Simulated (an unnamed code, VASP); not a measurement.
# LaH: VASP beside the unnamed code

```xyz
2
Lattice="3.7373 0.0000 0.0000 0.0000 2.4015 2.3972 0.0000 -2.4015 2.3972" Properties=species:S:1:pos:R:3 pbc="T T T"
La    1.8687    0.0000    4.5139
H     1.8687    0.0000    2.1167
```

Alike in both runs: functional PBE; k mesh 5 × 6 × 6; occupations gaussian, width 0.2 eV; no spin polarisation.

The unnamed code relaxed the structure, and its values are those at the end. VASP's run is a single point on that final structure, the one shown.

```csv
,VASP,unnamed code
version,VASP 6.6.1,unnamed code
potentials or method,"VASP PAW PBE potentials, release 64 (La, H), cutoff 500 eV","scalar-relativistic, plane waves, PAW"
valence electrons in the cell,12,12
```

The unnamed code gave:

| Property | Result |
| --- | --- |
| gap on the k mesh at the Fermi level (eV) | none |
| pressure (GPa) | 0.1 |

Task: Estimate VASP's values.

Result: gap on the k mesh at the Fermi level (eV): none; pressure (GPa): 0.0.

A gap of «none» marks a metal or a gap that the smearing closes.

Spin-orbit coupling is off throughout.

Cost of the runs:

- unnamed code: 15 s of wall time on 1 thread of an Arm Neoverse V1, started by `dft run input.yaml --threads 1 --pin off --max-ram 2560MiB --backend cpu --events-out ev --progress --plain --runs-dir out`.

Each time is that of a single run on a host shared with other jobs, which can slow it. The unnamed code's time covers its whole relaxation, of 5 steps. The unnamed code was a development build.
